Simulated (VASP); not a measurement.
# Sc2GaAs3 (P4/mmm) in VASP: single point with PBE

Aim: the single point of Sc2GaAs3 with PBE.

Program: VASP 6.6.1. These are calculated values, not measurements. Logs are shortened: lines on timing, memory, paths and dates and some standing lists are left out, and cuts for length are marked.

## Step 1: The cell of the first run

The structure is tetragonal, space group P4/mmm (No. 123). The conventional cell has a = 3.718 Å, b = 3.718 Å, c = 8.582 Å, α = 90.00°, β = 90.00°, γ = 90.00°. Sc (site symmetry 4mm) has 5 As at 2.60 to 2.82 Å and 4 Ga at 3.13 Å and 1 Sc at 3.38 Å within 3.4 Å. Ga (site symmetry 4/mmm) has 2 As at 2.70 Å and 8 Sc at 3.13 Å and 4 Ga at 3.72 Å within 3.8 Å. As (site symmetry 4mm) has 1 Ga at 2.70 Å and 4 Sc at 2.82 Å and 9 As at 3.07 to 3.72 Å within 3.8 Å. As (site symmetry 4/mmm) has 2 Sc at 2.60 Å and 8 As at 3.07 Å within 3.4 Å.

The cell was generated, and may not be a known phase.

## Step 2: Single point, PBE

INCAR reads:

```
SYSTEM = Sc2GaAs3
  PREC = Accurate
  ENCUT = 500
  EDIFF = 1E-6
  ISMEAR = 0
  SIGMA = 0.2
  LREAL = .FALSE.
  LASPH = .TRUE.
  NELM = 120
  ALGO = Normal
  ISIF = 2
  LWAVE = .FALSE.
  LCHARG = .FALSE.
  GGA = PE
  NBANDS = 34
  GGA_COMPAT = .FALSE.
```

KPOINTS reads:

```
regular mesh
0
G
  4 4 2
  0 0 0
```

POSCAR reads:

```
Sc2GaAs3
1.0
    3.7176290123      0.0000000000      0.0000000000
    0.0000000000      3.7176290123      0.0000000000
    0.0000000000      0.0000000000      8.5817972163
Sc Ga As
2 1 3
Direct
    0.0000000000      0.0000000000      0.1971307156
    0.0000000000      0.0000000000      0.8028692844
    0.5000000000      0.5000000000      0.0000000000
    0.5000000000      0.5000000000      0.3149026036
    0.5000000000      0.5000000000      0.6850973964
    0.0000000000      0.0000000000      0.5000000000
```

Potentials or basis: VASP PAW PBE potentials, release 64 (Sc_sv, Ga_d, As).

On the command line:

```console
$ cat potpaw_PBE.64/Sc_sv/POTCAR potpaw_PBE.64/Ga_d/POTCAR potpaw_PBE.64/As/POTCAR > POTCAR
$ mpirun -np 1 vasp_std > vasp.out
```

OUTCAR:

```text
SYSTEM = Sc2GaAs3
   PREC = Accurate
   ENCUT = 500
   EDIFF = 1E-6
   ISMEAR = 0
   LREAL = .FALSE.
   LASPH = .TRUE.
   NELM = 120
   ISIF = 2
   GGA = PE

 ion  position               nearest neighbor table
   1  0.000  0.000  0.197-   6 2.60   4 2.82   4 2.82   4 2.82   4 2.82   3 3.13   3 3.13   3 3.13
                             3 3.13   2 3.38
   2  0.000  0.000  0.803-   6 2.60   5 2.82   5 2.82   5 2.82   5 2.82   3 3.13   3 3.13   3 3.13
                             3 3.13   1 3.38
   3  0.500  0.500  0.000-   4 2.70   5 2.70   1 3.13   2 3.13   1 3.13   2 3.13   1 3.13   2 3.13
                             1 3.13   2 3.13
   4  0.500  0.500  0.315-   3 2.70   1 2.82   1 2.82   1 2.82   1 2.82
   5  0.500  0.500  0.685-   3 2.70   2 2.82   2 2.82   2 2.82   2 2.82
   6  0.000  0.000  0.500-   1 2.60   2 2.60

  LATTYP: Found a simple tetragonal cell.
 ALAT       =     3.7176290123
 C/A-ratio  =     2.3084060265

  Lattice vectors:

 A1 = (   3.7176290123,   0.0000000000,   0.0000000000)
 A2 = (   0.0000000000,   3.7176290123,   0.0000000000)
 A3 = (   0.0000000000,   0.0000000000,   8.5817972163)

Analysis of symmetry for initial positions (statically):
=====================================================================
 Subroutine PRICEL returns:
 Original cell was already a primitive cell.

 Routine SETGRP: Setting up the symmetry group for a
 simple tetragonal supercell.

 Subroutine GETGRP returns: Found 16 space group operations
 (whereof 16 operations were pure point group operations)
 out of a pool of 16 trial point group operations.

The static configuration has the point symmetry D_4h.

Analysis of symmetry for dynamics (positions and initial velocities):
=====================================================================
 Subroutine PRICEL returns:
 Original cell was already a primitive cell.

 Routine SETGRP: Setting up the symmetry group for a
 simple tetragonal supercell.

 Subroutine GETGRP returns: Found 16 space group operations
 (whereof 16 operations were pure point group operations)
 out of a pool of 16 trial point group operations.

The dynamic configuration has the point symmetry D_4h.

 Subroutine INISYM returns: Found 16 space group operations
 (whereof 16 operations are pure point group operations),
 and found     1 'primitive' translations

----------------------------------------------------------------------------------------

                                     Primitive cell
[... 89 lines left out ...]
   NSW    =      0    number of steps for IOM
   IBRION =     -1    ionic relax: 0-MD 1-quasi-New 2-CG
   NFREE  =      0    steps in history (QN), initial steepest desc. (CG)
   ISIF   =      2    stress and relaxation
   ISYM   =      2    0-nonsym 1-usesym 2-fastsym
   POTIM  = 0.5000    time-step for ionic-motion
   TEBEG  =    0.0;   TEEND  =   0.0 temperature during run
   PSTRESS=    0.0 pullay stress
   NELECT =      50.0000    total number of electrons
   NUPDOWN=      -1.0000    fix difference up-down
   EMIN   =  10.00;   EMAX   =-10.00  energy-range for DOS
   EFERMI =   0.00;   METHOD = LEGACY
   ISMEAR =     0;   SIGMA  =   0.20  broadening in eV -4-tet -1-fermi 0-gaus
   EFERMI_NEDOS =   21; number of points for ismear=-14 and -15
   IALGO  =     38    algorithm
   IMIX   =      4    mixing-type and parameters
     AMIX     =   0.40;   BMIX     =  1.00
     AMIX_MAG =   1.60;   BMIX_MAG =  1.00
  volume/ion in A,a.u.               =      19.77       133.40
  Fermi-wavevector in a.u.,A,eV,Ry     =   1.227519  2.319674 20.501282  1.506802
  Thomas-Fermi vector in A             =   2.362479
   LORBIT       =      0    0 simple, 1 ext, 2 COOP (PROOUT), +10 PAW based schemes
   GGA     = PE    functional components
   LHFCALC =     F    Hartree Fock is set to
   AEXX    =    0.0000 exact exchange contribution
   IVDW    =     0    specifies the selected vdW correction
   LEPSILON=     F    determine dielectric tensor
   LRPA    =     F    only Hartree local field effects (RPA)
 non-spin polarized calculation
 Gauss-broadening in eV      SIGMA  =   0.20
  energy-cutoff  :      500.00
  volume of cell :      118.61
 maximum number of plane-waves:      3068
 NGX is ok and might be reduce to    28

 number of electron      50.0000004 magnetization

 Free energy of the ion-electron system (eV)
  ---------------------------------------------------
  ext. energy  EPLUGINS =         0.00000000
  ---------------------------------------------------
  free energy    TOTEN  =       -32.51206412 eV

  energy without entropy =      -32.44320668  energy(sigma->0) =      -32.47763540

 E-fermi :   5.4102     XC(G=0): -10.6224

 val. band max:        5.3682433067   @ k =   0.0000   0.0000   0.5000
 cond. band min:       5.4270328014   @ k =   0.2500   0.0000   0.0000
 fundamental gap:      0.0587894947
 Fermi energy:         5.4102230573

 k-point     1 :       0.0000    0.0000    0.0000
  band No.  band energies     occupation
      1     -43.9691      2.00000
      2     -43.9627      2.00000
      3     -22.6775      2.00000
      4     -22.6037      2.00000
      5     -22.6037      2.00000
      6     -22.5984      2.00000
[... 433 lines left out ...]
     33       8.6049      0.00000
     34       8.6591      0.00000

------------------------ aborting loop because EDIFF is reached ----------------------------------------

  FORCE on cell =-STRESS in cart. coord.  units (eV):
  Direction    XX          YY          ZZ          XY          YZ          ZX
  --------------------------------------------------------------------------------------
  -------------------------------------------------------------------------------------
  Total        0.0426276      0.0426276     -0.2316064      0.0000000      0.0000000      0.0000000
  in kB        0.5758254      0.5758254     -3.1286060      0.0000000      0.0000000      0.0000000
  external PRESSURE =      -0.6589850 kB  Pullay stress =       0.0000000 kB

 VOLUME and BASIS-vectors are now :
 -----------------------------------------------------------------------------
  energy-cutoff  :      500.00
  volume of cell :      118.61
      direct lattice vectors                 reciprocal lattice vectors
     3.717629012  0.000000000  0.000000000     0.268988648  0.000000000  0.000000000
     0.000000000  3.717629012  0.000000000     0.000000000  0.268988648  0.000000000
     0.000000000  0.000000000  8.581797216     0.000000000  0.000000000  0.116525708

 POSITION                                       TOTAL-FORCE (eV/Angst)
 -----------------------------------------------------------------------------------
      0.00000      0.00000      1.69174        -0.000000     -0.000000     -0.030958
      0.00000      0.00000      6.89006         0.000000     -0.000000      0.030958
      1.85881      1.85881      0.00000        -0.000000     -0.000000      0.000000
      1.85881      1.85881      2.70243         0.000000     -0.000000     -0.006927
      1.85881      1.85881      5.87937        -0.000000      0.000000      0.006927
      0.00000      0.00000      4.29090        -0.000000     -0.000000      0.000000
 -----------------------------------------------------------------------------------
    total drift:                                0.000000      0.000000      0.000000

  FREE ENERGIE OF THE ION-ELECTRON SYSTEM (eV)
  ---------------------------------------------------
  free  energy   TOTEN  =       -32.5120641154 eV

  energy  without entropy=      -32.4432066792  energy(sigma->0) =      -32.47763540
```

It used 71 s of CPU time on 1 thread of Intel Xeon 8481C, on a shared host.

What came out:

```
Free energy            : -32.5121 eV
Pressure               : -0.1 GPa
Largest force          : 0.031 eV/Å
Band gap on the k mesh : zero (bands 25 and 26 overlap by 0.84 eV)
```

Forces in eV/Å, atoms in the order of the input:
```
Sc   0.000  0.000 -0.031
Sc   0.000  0.000  0.031
Ga   0.000  0.000  0.000
As   0.000  0.000 -0.007
As   0.000  0.000  0.007
As   0.000  0.000  0.000
```

Caveat: the k points lie up to 0.42 Å⁻¹ apart, too coarse for converged energies and pressures of a metal.

The gap in the log of VASP goes by the Fermi energy; the results here count the filled bands.